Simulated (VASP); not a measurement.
# Ba2ZnP2 (P3m1) in VASP: single point with PBE

Aim: the single point of Ba2ZnP2 with PBE.

Program: VASP 6.6.1. These are calculated values, not measurements. Logs are shortened: lines on timing, memory, paths and dates and some standing lists are left out, and cuts for length are marked.

### 1 The cell of the first run

Symmetry: P3m1, No. 156, trigonal system. The conventional cell has a = 4.411 Å, b = 4.411 Å, c = 9.396 Å, α = 90.00°, β = 90.00°, γ = 120.00°. Within 4.2 Å of Ba (site symmetry 3m) lie 6 P at 3.17 to 3.53 Å and 3 Zn at 3.65 Å. Ba (site symmetry 3m) has 4 P at 3.06 to 3.37 Å and 3 Zn at 4.09 Å within 4.1 Å. Within 3.4 Å of Zn (site symmetry 3m) lie 3 P at 2.55 Å. P (site symmetry 3m) has 3 Zn at 2.55 Å and 4 Ba at 3.37 to 3.53 Å within 3.6 Å. P (site symmetry 3m) has 6 Ba at 3.06 to 3.17 Å within 4.0 Å.

The cell was generated, and may not be a known phase.

### 2 Single point, PBE

INCAR

```
PREC = Accurate ; ENCUT = 500
EDIFF = 1E-6 ; ISMEAR = 0
SIGMA = 0.1 ; LREAL = False
LASPH = True ; NELM = 120
ALGO = Normal ; ISIF = 2
LWAVE = False ; LCHARG = False
GGA = PE ; NBANDS = 29
GGA_COMPAT = False
```

KPOINTS

```
Automatic mesh
0
Gamma
  6 6 2
```

POSCAR

```
Ba2ZnP2
1.0
    4.4110246273      0.0000000000      0.0000000000
   -2.2055123137      3.8200593840      0.0000000000
    0.0000000000      0.0000000000      9.3964582300
Ba Zn P
2 1 2
Direct
    0.0000000000      0.0000000000      0.0089314402
    0.6666666667      0.3333333333      0.6274603485
    0.3333333333      0.6666666667      0.2866529476
    0.6666666667      0.3333333333      0.2685977143
    0.3333333333      0.6666666667      0.8083595594
```

Potentials or basis: VASP PAW PBE potentials, release 64 (Ba_sv, Zn, P).

Run with:

```
> cat potpaw_PBE.64/Ba_sv/POTCAR potpaw_PBE.64/Zn/POTCAR potpaw_PBE.64/P/POTCAR > POTCAR
> mpirun -np 1 vasp_std > vasp.out
```

OUTCAR:

```text
PREC = Accurate
   ENCUT = 500
   EDIFF = 1E-6
   ISMEAR = 0
   LREAL = False
   LASPH = True
   NELM = 120
   ISIF = 2
   GGA = PE

 ion  position               nearest neighbor table
   1  0.000  0.000  0.009-   5 3.17   5 3.17   5 3.17   4 3.53   4 3.53   4 3.53   3 3.65   3 3.65
                             3 3.65   2 4.40   2 4.40   2 4.40
   2  0.667  0.333  0.627-   5 3.06   5 3.06   5 3.06   4 3.37   1 4.40   1 4.40   1 4.40
   3  0.333  0.667  0.287-   4 2.55   4 2.55   4 2.55   1 3.65   1 3.65   1 3.65
   4  0.667  0.333  0.269-   3 2.55   3 2.55   3 2.55   2 3.37   1 3.53   1 3.53   1 3.53
   5  0.333  0.667  0.808-   2 3.06   2 3.06   2 3.06   1 3.17   1 3.17   1 3.17

  LATTYP: Found a hexagonal cell.
 ALAT       =     4.4110246273
 C/A-ratio  =     2.1302212125

  Lattice vectors:

 A1 = (   4.4110246273,   0.0000000000,   0.0000000000)
 A2 = (  -2.2055123137,   3.8200593840,   0.0000000000)
 A3 = (   0.0000000000,   0.0000000000,   9.3964582300)

Analysis of symmetry for initial positions (statically):
=====================================================================
 Subroutine PRICEL returns:
 Original cell was already a primitive cell.

 Routine SETGRP: Setting up the symmetry group for a
 hexagonal supercell.

 Subroutine GETGRP returns: Found  6 space group operations
 (whereof  6 operations were pure point group operations)
 out of a pool of 24 trial point group operations.

The static configuration has the point symmetry C_3v.

Analysis of symmetry for dynamics (positions and initial velocities):
=====================================================================
 Subroutine PRICEL returns:
 Original cell was already a primitive cell.

 Routine SETGRP: Setting up the symmetry group for a
 hexagonal supercell.

 Subroutine GETGRP returns: Found  6 space group operations
 (whereof  6 operations were pure point group operations)
 out of a pool of 24 trial point group operations.

The dynamic configuration has the point symmetry C_3v.

 Subroutine INISYM returns: Found  6 space group operations
 (whereof  6 operations are pure point group operations),
 and found     1 'primitive' translations

----------------------------------------------------------------------------------------

                                     Primitive cell

  volume of cell :     158.3339

  direct lattice vectors                    reciprocal lattice vectors
     4.411024627  0.000000000  0.000000000     0.226704697  0.130888018  0.000000000
    -2.205512314  3.820059384  0.000000000     0.000000000  0.261776035  0.000000000
     0.000000000  0.000000000  9.396458230     0.000000000  0.000000000  0.106423077

  length of vectors
     4.411024627  4.411024627  9.396458230     0.261776035  0.261776035  0.106423077

  position of ions in fractional coordinates (direct lattice)
     0.000000000  0.000000000  0.008931440
     0.666666667  0.333333333  0.627460349
     0.333333333  0.666666667  0.286652948
     0.666666667  0.333333333  0.268597714
     0.333333333  0.666666667  0.808359559

  ion indices of the primitive-cell ions
   primitive index   ion index
                 1           1
                 2           2
                 3           3
                 4           4
                 5           5

----------------------------------------------------------------------------------------

 KPOINTS: Automatic mesh

Automatic generation of k-mesh.
 Grid dimensions read from file:
 generate k-points for:    6    6    2

 Generating k-lattice:

  Cartesian coordinates                     Fractional coordinates (reciprocal lattice)
     0.037784116  0.021814670  0.000000000     0.166666667  0.000000000  0.000000000
     0.000000000  0.043629339  0.000000000     0.000000000  0.166666667  0.000000000
     0.000000000  0.000000000  0.053211539     0.000000000  0.000000000  0.500000000

  Length of vectors
     0.043629339  0.043629339  0.053211539

  Shift w.r.t. Gamma in fractional coordinates (k-lattice)
     0.000000000  0.000000000  0.000000000

 Subroutine IBZKPT returns following result:
 ===========================================

 Found     14 irreducible k-points:

 Following reciprocal coordinates:
            Coordinates               Weight
  0.000000  0.000000  0.000000      1.000000
  0.166667 -0.000000  0.000000      6.000000
  0.333333 -0.000000  0.000000      6.000000
  0.500000  0.000000  0.000000      3.000000
  0.166667  0.166667  0.000000      6.000000
  0.333333  0.166667  0.000000     12.000000
  0.333333  0.333333  0.000000      2.000000
  0.000000  0.000000  0.500000      1.000000
  0.166667 -0.000000  0.500000      6.000000
  0.333333 -0.000000  0.500000      6.000000
  0.500000  0.000000  0.500000      3.000000
  0.166667  0.166667  0.500000      6.000000
  0.333333  0.166667  0.500000     12.000000
  0.333333  0.333333  0.500000      2.000000
   k-points           NKPTS =     14   k-points in BZ     NKDIM =     14   number of bands    NBANDS=     29
   number of dos      NEDOS =    301   number of ions     NIONS =      5
   total plane-waves  NPLWV =  71680
   dimension x,y,z NGX =    32 NGY =   32 NGZ =   70
   dimension x,y,z NGXF=    64 NGYF=   64 NGZF=  140
   ions per type =               2   1   2
   NGX,Y,Z   is equivalent  to a cutoff of  12.06, 12.06, 12.38 a.u.
   NGXF,Y,Z  is equivalent  to a cutoff of  24.12, 24.12, 24.77 a.u.
 SYSTEM =  unknown system
   PREC   = accura    normal or accurate (medium, high low for compatibility)
   ISTART =      0    job   : 0-new  1-cont  2-samecut
   ICHARG =      2    charge: 1-file 2-atom 10-const
   ISPIN  =      1    spin polarized calculation?
   LNONCOLLINEAR =      F non collinear calculations
   LSORBIT =      F    spin-orbit coupling
   LASPH  =      T    aspherical Exc in radial PAW
   ENCUT  =  500.0 eV  36.75 Ry    6.06 a.u.   8.04  8.04 17.13*2*pi/ulx,y,z
   NELM   =    120;   NELMIN=  2; NELMDL= -5     # of ELM steps
   EDIFF  = 0.1E-05   stopping-criterion for ELM
   LREAL  =      F    real-space projection
   EDIFFG = 0.1E-04   stopping-criterion for IOM
   NSW    =      0    number of steps for IOM
   IBRION =     -1    ionic relax: 0-MD 1-quasi-New 2-CG
   NFREE  =      0    steps in history (QN), initial steepest desc. (CG)
   ISIF   =      2    stress and relaxation
   ISYM   =      2    0-nonsym 1-usesym 2-fastsym
   POTIM  = 0.5000    time-step for ionic-motion
   TEBEG  =    0.0;   TEEND  =   0.0 temperature during run
   PSTRESS=    0.0 pullay stress
   NELECT =      42.0000    total number of electrons
   NUPDOWN=      -1.0000    fix difference up-down
   EMIN   =  10.00;   EMAX   =-10.00  energy-range for DOS
   EFERMI =   0.00;   METHOD = LEGACY
   ISMEAR =     0;   SIGMA  =   0.10  broadening in eV -4-tet -1-fermi 0-gaus
   EFERMI_NEDOS =   21; number of points for ismear=-14 and -15
   IALGO  =     38    algorithm
   IMIX   =      4    mixing-type and parameters
     AMIX     =   0.40;   BMIX     =  1.00
     AMIX_MAG =   1.60;   BMIX_MAG =  1.00
  volume/ion in A,a.u.               =      31.67       213.70
  Fermi-wavevector in a.u.,A,eV,Ry     =   1.051881  1.987767 15.054220  1.106454
  Thomas-Fermi vector in A             =   2.186942
   LORBIT       =      0    0 simple, 1 ext, 2 COOP (PROOUT), +10 PAW based schemes
   GGA     = PE    functional components
   LHFCALC =     F    Hartree Fock is set to
   AEXX    =    0.0000 exact exchange contribution
   IVDW    =     0    specifies the selected vdW correction
   LEPSILON=     F    determine dielectric tensor
   LRPA    =     F    only Hartree local field effects (RPA)
 non-spin polarized calculation
 Gauss-broadening in eV      SIGMA  =   0.10
  energy-cutoff  :      500.00
  volume of cell :      158.33
 maximum number of plane-waves:      4046
   NGX = 17   NGY = 17   NGZ = 35

 number of electron      42.0000008 magnetization

 Free energy of the ion-electron system (eV)
  ---------------------------------------------------
  ext. energy  EPLUGINS =         0.00000000
  ---------------------------------------------------
  free energy    TOTEN  =       -19.39072805 eV

  energy without entropy =      -19.38531422  energy(sigma->0) =      -19.38802113

 E-fermi :   2.2741     XC(G=0):  -8.6270

 val. band max:        2.1768675174   @ k =   0.5000   0.0000   0.0000
 cond. band min:       2.3393786494   @ k =   0.0000   0.0000   0.5000
 fundamental gap:      0.1625111320
 Fermi energy:         2.2740608573

 k-point     1 :       0.0000    0.0000    0.0000
  band No.  band energies     occupation
      1     -24.8088      2.00000
      2     -24.7762      2.00000
      3     -10.5347      2.00000
      4      -9.9612      2.00000
      5      -9.9223      2.00000
      6      -9.9223      2.00000
[... 21 lines left out ...]
     28       5.8042      0.00000
     29       6.3663      0.00000

 k-point     2 :       0.1667   -0.0000    0.0000
  band No.  band energies     occupation
      1     -24.7978      2.00000
      2     -24.7686      2.00000
      3     -10.4747      2.00000
      4     -10.0741      2.00000
      5     -10.0234      2.00000
      6      -9.9585      2.00000
[... 21 lines left out ...]
     28       6.2195      0.00000
     29       6.4569      0.00000

 k-point     3 :       0.3333   -0.0000    0.0000
  band No.  band energies     occupation
      1     -24.7749      2.00000
      2     -24.7542      2.00000
      3     -10.4771      2.00000
      4     -10.2818      2.00000
      5     -10.1734      2.00000
      6     -10.0260      2.00000
[... 21 lines left out ...]
     28       6.9879      0.00000
     29       7.4459      0.00000

 k-point     4 :       0.5000    0.0000    0.0000
  band No.  band energies     occupation
      1     -24.7627      2.00000
      2     -24.7478      2.00000
      3     -10.5829      2.00000
      4     -10.3765      2.00000
      5     -10.1071      2.00000
      6     -10.0582      2.00000
[... 277 lines left out ...]
     28       6.8521      0.00000
     29       6.9527      0.00000

 k-point    13 :       0.3333    0.1667    0.5000
  band No.  band energies     occupation
      1     -24.7627      2.00000
      2     -24.7477      2.00000
      3     -10.5202      2.00000
      4     -10.3429      2.00000
      5     -10.1444      2.00000
      6     -10.0800      2.00000
[... 21 lines left out ...]
     28       7.1116      0.00000
     29       7.3992      0.00000

 k-point    14 :       0.3333    0.3333    0.5000
  band No.  band energies     occupation
      1     -24.7564      2.00000
      2     -24.7446      2.00000
      3     -10.4676      2.00000
      4     -10.2848      2.00000
      5     -10.2744      2.00000
      6     -10.2006      2.00000
[... 21 lines left out ...]
     28       7.0201      0.00000
     29       7.2336      0.00000

------------------------ aborting loop because EDIFF is reached ----------------------------------------

  FORCE on cell =-STRESS in cart. coord.  units (eV):
  Direction    XX          YY          ZZ          XY          YZ          ZX
  --------------------------------------------------------------------------------------
  -------------------------------------------------------------------------------------
  Total        0.0497692      0.0497692      0.6676869     -0.0000000      0.0000000      0.0000000
  in kB        0.5036137      0.5036137      6.7563111     -0.0000000      0.0000000      0.0000000
  external PRESSURE =       2.5878462 kB  Pullay stress =       0.0000000 kB

 VOLUME and BASIS-vectors are now :
 -----------------------------------------------------------------------------
  energy-cutoff  :      500.00
  volume of cell :      158.33
      direct lattice vectors                 reciprocal lattice vectors
     4.411024627  0.000000000  0.000000000     0.226704697  0.130888018  0.000000000
    -2.205512314  3.820059384  0.000000000     0.000000000  0.261776035  0.000000000
     0.000000000  0.000000000  9.396458230     0.000000000  0.000000000  0.106423077

 POSITION                                       TOTAL-FORCE (eV/Angst)
 -----------------------------------------------------------------------------------
      0.00000      0.00000      0.08392        -0.000000      0.000000     -0.104334
      2.20551      1.27335      5.89590        -0.000000      0.000000      0.008228
     -0.00000      2.54671      2.69352         0.000000     -0.000000      0.011078
      2.20551      1.27335      2.52387        -0.000000      0.000000      0.027048
     -0.00000      2.54671      7.59572        -0.000000      0.000000      0.057980
 -----------------------------------------------------------------------------------
    total drift:                                0.000005     -0.000003     -0.000510

  FREE ENERGIE OF THE ION-ELECTRON SYSTEM (eV)
  ---------------------------------------------------
  free  energy   TOTEN  =       -19.3907280487 eV

  energy  without entropy=      -19.3853142211  energy(sigma->0) =      -19.38802113
```

Run time: 63 s. Hardware: 1 thread of Intel Xeon 8481C, shared host; peak memory 0.28 GiB.

Results:

- Free energy: -19.3907 eV
- Pressure: 0.3 GPa
- Largest force: 0.104 eV/Å
- Band gap on the k mesh: zero (bands 21 and 22 overlap by 0.07 eV)

Forces in eV/Å, atoms in the order of the input:
```
Ba   0.000  0.000 -0.104
Ba   0.000  0.000  0.008
Zn   0.000  0.000  0.011
P    0.000  0.000  0.027
P    0.000  0.000  0.058
```

Levels at points of the mesh, in eV from the Fermi level:
```tsv
k point	band 19	band 20	band 21	band 22	band 23	band 24
(0.00, 0.00, 0.00)	-0.91	-0.30	-0.17	-0.17	1.87	3.02
(0.50, 0.00, 0.00)	-1.19	-0.45	-0.10	0.68	1.43	2.16
(0.00, 0.00, 0.50)	-0.94	-0.12	-0.12	0.07	1.98	2.89
(0.50, 0.00, 0.50)	-0.85	-0.54	-0.18	0.51	1.26	2.19
```

Caveat: semilocal functionals underestimate gaps, and a narrow one can read as zero; spin-orbit coupling is left out, which moves the levels of the heavy elements.

The gap in the log of VASP goes by the Fermi energy; the results here count the filled bands.